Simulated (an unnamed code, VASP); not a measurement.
SnS2: VASP beside the unnamed code

```
Sn S
1.0
     3.66426    0.00000    0.00000
    -1.83213    3.17334    0.00000
     0.00000    0.00000   32.00000
Sn S
1 2
Direct
  0.00000 0.00000 0.50000
  0.33333 0.66667 0.54638
  0.66667 0.33333 0.45362
```

Alike in both runs: functional PBE; dispersion D3(BJ); k mesh 9 × 9 × 1; occupations gaussian, width 0.1 eV; no spin polarisation.

The unnamed code relaxed the structure, and its values are those at the end. VASP's run is a single point on that final structure, the one shown.

|  | VASP | unnamed code |
| --- | --- | --- |
| version | VASP 6.6.1 | unnamed code |
| potentials or method | VASP PAW PBE potentials, release 64 (Sn_d, S), cutoff 400 eV | scalar-relativistic, plane waves, PAW |
| valence electrons in the cell | 26 | 26 |

```csv
,VASP,unnamed code,unnamed code less VASP
gap on the k mesh at the Fermi level (eV),1.63,1.64,+0.001
least direct gap on the mesh (eV),1.88,1.88,+0.001
```

Time and hardware:

- unnamed code: 44 s of wall time on 1 thread of an Arm Neoverse V1, started by `dft run input.yaml --threads 1 --pin off --max-ram 3072MiB --backend cpu --events-out ev --progress --plain --runs-dir out`.

Each time is that of a single run on a host shared with other jobs, which can slow it. The unnamed code's time covers its whole relaxation, of 8 steps. The unnamed code was a development build. These times show the scale of the cost.
